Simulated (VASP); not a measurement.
# AlN in VASP: a series of runs, part 2 of 2

VASP 6.6.1. The steps go on from the part before.

### Step 3. Single point, PBE+D3(BJ) (layers slid over each other)

INCAR

```
PREC = Accurate ; ENCUT = 520
EDIFF = 1E-6 ; ISMEAR = 0
SIGMA = 0.05 ; LREAL = F
LASPH = T ; NELM = 120
ALGO = Normal ; ISIF = 2
LWAVE = F ; LCHARG = F
LDIPOL = T ; IDIPOL = 3
DIPOL = 0.5 0.5 0.391 ; GGA = PE
IVDW = 12 ; NBANDS = 16
GGA_COMPAT = F ; NELMDL = -8
```

KPOINTS

```
Automatic mesh
0
Gamma
  9 9 1
```

POSCAR

```
AlN
1.0
    3.1210849907      0.0000000000      0.0000000000
   -1.5605424954      2.7029388893      0.0000000000
    0.0000000000      0.0000000000     17.5000000000
Al N
2 2
Direct
    0.3333333333      0.6666666667      0.2571428571
    1.0000000000      0.0000000000      0.5257142857
    0.6666666667      0.3333333333      0.2571428571
    0.6666666667      0.3333333333      0.5257142857
```

Potentials or basis: VASP PAW PBE potentials, release 64 (Al, N).

The run is started by

```console
$ cat potpaw_PBE.64/Al/POTCAR potpaw_PBE.64/N/POTCAR > POTCAR
$ mpirun -np 1 vasp_std > vasp.out
```

OUTCAR:

```text
PREC = Accurate
   ENCUT = 520
   EDIFF = 1E-6
   ISMEAR = 0
   LREAL = F
   LASPH = T
   NELM = 120
   ISIF = 2
   GGA = PE
   IVDW = 12
   NELMDL = -8
 IVDW          = 12

 ion  position               nearest neighbor table
   1  0.333  0.667  0.257-   3 1.80   3 1.80   3 1.80
   2  0.000  0.000  0.526-   4 1.80   4 1.80   4 1.80
   3  0.667  0.333  0.257-   1 1.80   1 1.80   1 1.80
   4  0.667  0.333  0.526-   2 1.80   2 1.80   2 1.80

  LATTYP: Found a hexagonal cell.
 ALAT       =     3.1210849907
 C/A-ratio  =     5.6070244970

  Lattice vectors:

 A1 = (   3.1210849907,   0.0000000000,   0.0000000000)
 A2 = (  -1.5605424954,   2.7029388893,   0.0000000000)
 A3 = (   0.0000000000,   0.0000000000,  17.5000000000)

Analysis of symmetry for initial positions (statically):
=====================================================================
 Subroutine PRICEL returns:
 Original cell was already a primitive cell.

 Routine SETGRP: Setting up the symmetry group for a
 hexagonal supercell.

 Subroutine GETGRP returns: Found 12 space group operations
 (whereof  6 operations were pure point group operations)
 out of a pool of 24 trial point group operations.

The static configuration has the point symmetry C_3v.
 The point group associated with its full space group is D_3d.

Analysis of symmetry for dynamics (positions and initial velocities):
=====================================================================
 Subroutine PRICEL returns:
 Original cell was already a primitive cell.

 Routine SETGRP: Setting up the symmetry group for a
 hexagonal supercell.

 Subroutine GETGRP returns: Found 12 space group operations
 (whereof  6 operations were pure point group operations)
 out of a pool of 24 trial point group operations.

The dynamic configuration has the point symmetry C_3v.
 The point group associated with its full space group is D_3d.

 Subroutine INISYM returns: Found 12 space group operations
 (whereof  6 operations are pure point group operations),
 and found     1 'primitive' translations

----------------------------------------------------------------------------------------

                                     Primitive cell

  volume of cell :     147.6318

  direct lattice vectors                    reciprocal lattice vectors
     3.121084991  0.000000000  0.000000000     0.320401400  0.184983834  0.000000000
    -1.560542495  2.702938889  0.000000000     0.000000000  0.369967669  0.000000000
     0.000000000  0.000000000 17.500000000     0.000000000  0.000000000  0.057142857

  length of vectors
     3.121084991  3.121084991 17.500000000     0.369967669  0.369967669  0.057142857

  position of ions in fractional coordinates (direct lattice)
     0.333333333  0.666666667  0.257142857
     0.000000000  0.000000000  0.525714286
     0.666666667  0.333333333  0.257142857
     0.666666667  0.333333333  0.525714286

  ion indices of the primitive-cell ions
   primitive index   ion index
                 1           1
                 2           2
                 3           3
                 4           4

[... 35 lines left out ...]
  0.333333  0.111111  0.000000     12.000000
  0.444444  0.111111  0.000000      6.000000
  0.222222  0.222222  0.000000      6.000000
  0.333333  0.222222  0.000000     12.000000
  0.333333  0.333333  0.000000      2.000000
   k-points           NKPTS =     12   k-points in BZ     NKDIM =     12   number of bands    NBANDS=     16
   number of dos      NEDOS =    301   number of ions     NIONS =      4
   total plane-waves  NPLWV =  80640
   dimension x,y,z NGX =    24 NGY =   24 NGZ =  140
   dimension x,y,z NGXF=    48 NGYF=   48 NGZF=  280
   ions per type =               2   2
   NGX,Y,Z   is equivalent  to a cutoff of  12.78, 12.78, 13.30 a.u.
   NGXF,Y,Z  is equivalent  to a cutoff of  25.57, 25.57, 26.60 a.u.
 SYSTEM =  unknown system
   PREC   = accura    normal or accurate (medium, high low for compatibility)
   ISTART =      0    job   : 0-new  1-cont  2-samecut
   ICHARG =      2    charge: 1-file 2-atom 10-const
   ISPIN  =      1    spin polarized calculation?
   LNONCOLLINEAR =      F non collinear calculations
   LSORBIT =      F    spin-orbit coupling
   LASPH  =      T    aspherical Exc in radial PAW
   ENCUT  =  520.0 eV  38.22 Ry    6.18 a.u.   5.80  5.80 32.54*2*pi/ulx,y,z
   NELM   =    120;   NELMIN=  2; NELMDL= -8     # of ELM steps
   EDIFF  = 0.1E-05   stopping-criterion for ELM
   LREAL  =      F    real-space projection
   EDIFFG = 0.1E-04   stopping-criterion for IOM
   NSW    =      0    number of steps for IOM
   IBRION =     -1    ionic relax: 0-MD 1-quasi-New 2-CG
   NFREE  =      0    steps in history (QN), initial steepest desc. (CG)
   ISIF   =      2    stress and relaxation
   ISYM   =      2    0-nonsym 1-usesym 2-fastsym
   POTIM  = 0.5000    time-step for ionic-motion
   TEBEG  =    0.0;   TEEND  =   0.0 temperature during run
   PSTRESS=    0.0 pullay stress
   NELECT =      16.0000    total number of electrons
   NUPDOWN=      -1.0000    fix difference up-down
   EMIN   =  10.00;   EMAX   =-10.00  energy-range for DOS
   EFERMI =   0.00;   METHOD = LEGACY
   ISMEAR =     0;   SIGMA  =   0.05  broadening in eV -4-tet -1-fermi 0-gaus
   EFERMI_NEDOS =   21; number of points for ismear=-14 and -15
   IALGO  =     38    algorithm
   IMIX   =      4    mixing-type and parameters
     AMIX     =   0.40;   BMIX     =  1.00
     AMIX_MAG =   1.60;   BMIX_MAG =  1.00
  volume/ion in A,a.u.               =      36.91       249.07
  Fermi-wavevector in a.u.,A,eV,Ry     =   0.780527  1.474983  8.288984  0.609223
  Thomas-Fermi vector in A             =   1.883857
   LORBIT       =      0    0 simple, 1 ext, 2 COOP (PROOUT), +10 PAW based schemes
   GGA     = PE    functional components
   LHFCALC =     F    Hartree Fock is set to
   AEXX    =    0.0000 exact exchange contribution
   IVDW    =    12    specifies the selected vdW correction
   LEPSILON=     F    determine dielectric tensor
   LRPA    =     F    only Hartree local field effects (RPA)
 non-spin polarized calculation
 Gauss-broadening in eV      SIGMA  =   0.05
  energy-cutoff  :      520.00
  volume of cell :      147.63
 maximum number of plane-waves:      4006
 NGX is ok and might be reduce to    24
   NGX = 11   NGY = 11   NGZ = 65

 dipolmoment           0.000000      0.000000      0.000135 electrons x Angstroem

 number of electron      15.9999999 magnetization

 dipolmoment           0.000000      0.000000     -0.000002 electrons x Angstroem

 Free energy of the ion-electron system (eV)
  ---------------------------------------------------
  ext. energy  EPLUGINS =         0.00000000
  ---------------------------------------------------
  free energy    TOTEN  =       -27.74107656 eV

  energy without entropy =      -27.74107656  energy(sigma->0) =      -27.74107656

 E-fermi :  -1.8119     XC(G=0):  -4.3839

 val. band max:       -2.0429176076   @ k =   0.3333   0.3333   0.0000
 cond. band min:       0.4700278002   @ k =   0.0000   0.0000   0.0000
 fundamental gap:      2.5129454078
 Fermi energy:        -1.8119490429

 k-point     1 :       0.0000    0.0000    0.0000
  band No.  band energies     occupation
      1     -15.7987      2.00000
      2     -15.7855      2.00000
      3      -4.5359      2.00000
      4      -4.1934      2.00000
      5      -2.8050      2.00000
      6      -2.8049      2.00000
[... 205 lines left out ...]
      3      -5.9305      2.00000
      4      -5.9305      2.00000
      5      -5.7068      2.00000
      6      -5.7068      2.00000
[... 8 lines left out ...]
     15       7.3657      0.00000
     16       7.3657      0.00000

------------------------ aborting loop because EDIFF is reached ----------------------------------------

 vacuum level on the upper side and lower side of the slab       (xc-potential included)        -0.155        -0.155

 Edisp (eV)   -0.44457

 E8    (eV) :    -0.1759

  FORCE on cell =-STRESS in cart. coord.  units (eV):
  Direction    XX          YY          ZZ          XY          YZ          ZX
  --------------------------------------------------------------------------------------
  -------------------------------------------------------------------------------------
  Total      -0.10333    -0.10333    -0.29287     0.00000     0.00000    -0.00000
  in kB      -1.12143    -1.12143    -3.17838     0.00000     0.00000    -0.00000
  external pressure =       -1.81 kB  Pullay stress =        0.00 kB

 VOLUME and BASIS-vectors are now :
 -----------------------------------------------------------------------------
  energy-cutoff  :      520.00
  volume of cell :      147.63
      direct lattice vectors                 reciprocal lattice vectors
     3.121084991  0.000000000  0.000000000     0.320401400  0.184983834  0.000000000
    -1.560542495  2.702938889  0.000000000     0.000000000  0.369967669  0.000000000
     0.000000000  0.000000000 17.500000000     0.000000000  0.000000000  0.057142857

 POSITION                                       TOTAL-FORCE (eV/Angst)
 -----------------------------------------------------------------------------------
     -0.00000      1.80196      4.50000        -0.000000     -0.000000      0.051872
      0.00000      0.00000      9.20000        -0.000000      0.000000     -0.051872
      1.56054      0.90098      4.50000         0.000000      0.000000      0.003204
      1.56054      0.90098      9.20000         0.000000      0.000000     -0.003204
 -----------------------------------------------------------------------------------
    total drift:                               -0.000000      0.000000     -0.000028

  FREE ENERGIE OF THE ION-ELECTRON SYSTEM (eV)
  ---------------------------------------------------
  free  energy   TOTEN  =       -28.1856457557 eV

  energy  without entropy=      -28.1856457557  energy(sigma->0) =      -28.18564576

 vacuum level on the upper side and lower side of the slab         3.201         3.203
```

OSZICAR:

```text
N       E                     dE             d eps       ncg     rms          rms(c)
DAV:   1     0.965413586359E+02    0.96541E+02   -0.56930E+03   384   0.753E+02
DAV:   2    -0.200013408100E+02   -0.11654E+03   -0.10206E+03   600   0.167E+02
DAV:   3    -0.351767069180E+02   -0.15175E+02   -0.15027E+02   520   0.695E+01
[... 14 lines left out ...]
DAV:  18    -0.277407360681E+02   -0.63879E-03   -0.85548E-05   472   0.427E-02    0.150E-02
DAV:  19    -0.277410009498E+02   -0.26488E-03   -0.30498E-05   448   0.261E-02    0.640E-03
DAV:  20    -0.277410540958E+02   -0.53146E-04   -0.32854E-06   432   0.854E-03    0.163E-03
DAV:  21    -0.277410762723E+02   -0.22177E-04   -0.19519E-06   416   0.584E-03    0.144E-03
DAV:  22    -0.277410765641E+02   -0.29176E-06   -0.20173E-07   416   0.297E-03
   1 F= -.28185646E+02 E0= -.28185646E+02  d E =-.376450E-12
```

It took 42 s on 1 thread of Intel Xeon 8481C, shared host; peak memory 0.27 GiB.

Results:

```yaml
Free_energy: -28.1856 eV
Largest_force: 0.052 eV/Å
Band_gap_on_the_k_mesh: 2.51 eV (least direct gap 3.27 eV)
Dispersion_energy_per_atom: -0.111 eV
```

Forces on the atoms (eV/Å):
```
Al   0.000  0.000  0.052
Al   0.000  0.000 -0.052
N    0.000  0.000  0.003
N    0.000  0.000 -0.003
```

Levels at points of the mesh, in eV from the valence-band top:
```
           k point  band 6  band 7  band 8  band 9  band 10  band 11
(0.00, 0.00, 0.00)   -0.76   -0.76   -0.76    2.51     3.48     4.87
```

Caveat: the cell differs from its parent crystal (layers slid over each other).

### Step 4. Single point, PBE+D3(BJ) (layers slid over each other)

INCAR

```
  ALGO = Normal
  DIPOL = 0.5 0.5 0.357
  EDIFF = 1E-6
  ENCUT = 520
  GGA = PE
  GGA_COMPAT = F
  IDIPOL = 3
  ISIF = 2
  ISMEAR = 0
  IVDW = 12
  LASPH = T
  LCHARG = T
  LDIPOL = T
  LELF = T
  LREAL = F
  LVACPOTAV = T
  LVHAR = T
  LWAVE = F
  NBANDS = 16
  NELM = 120
  NELMDL = -8
  PREC = Accurate
  SIGMA = 0.05
```

KPOINTS

```
k-points
0
Gamma
  9 9 1
```

POSCAR

```
AlN
1.0
    3.1210849907      0.0000000000      0.0000000000
   -1.5605424954      2.7029388893      0.0000000000
    0.0000000000      0.0000000000     17.5000000000
Al N
2 2
Direct
    0.3333333333      0.6666666667      0.2571428571
    1.0000000000      0.0000000000      0.4571428571
    0.6666666667      0.3333333333      0.2571428571
    0.6666666667      0.3333333333      0.4571428571
```

The run is started by

```console
$ cat potpaw_PBE.64/Al/POTCAR potpaw_PBE.64/N/POTCAR > POTCAR
$ mpirun -np 1 vasp_std > vasp.out
```

Wall time 53 s (1 thread of Intel Xeon 8481C, shared host); peak memory 0.27 GiB.

Results (log left out):

```yaml
Free_energy: -28.2209 eV
Largest_force: 0.126 eV/Å
Band_gap_on_the_k_mesh: 2.20 eV (least direct gap 3.23 eV)
Dispersion_energy_per_atom: -0.135 eV
```

Forces in eV/Å, atoms in the order of the input:
```
Al   0.000  0.000  0.017
Al   0.000  0.000 -0.017
N    0.000  0.000 -0.126
N    0.000  0.000  0.126
```

Levels at points of the mesh, in eV from the valence-band top:
```
           k point  band 5  band 6  band 7  band 8  band 9  band 10  band 11  band 12
(0.00, 0.00, 0.00)   -1.07   -1.07   -1.03   -1.03    2.20     3.70     4.75     5.73
```

Caveat: the cell differs from its parent crystal (layers slid over each other).

### Step 5. Summary

| cell | gap on the mesh (eV) | largest force (eV/Å) |
| --- | --- | --- |
| as given, atomic positions A | 2.68 | 0.33 |
| as given, atomic positions B | 2.51 | 0.05 |
| as given, atomic positions C | 2.20 | 0.13 |

Alike in all rows: task single point; level PBE+D3(BJ); potentials or basis VASP PAW PBE potentials, release 64 (Al, N); no spin polarisation; k mesh 9 × 9 × 1; cutoff (eV) 520; smearing gaussian 0.05 eV.

Total energies depend on the potentials used, so only differences within one code and one set of settings carry meaning.
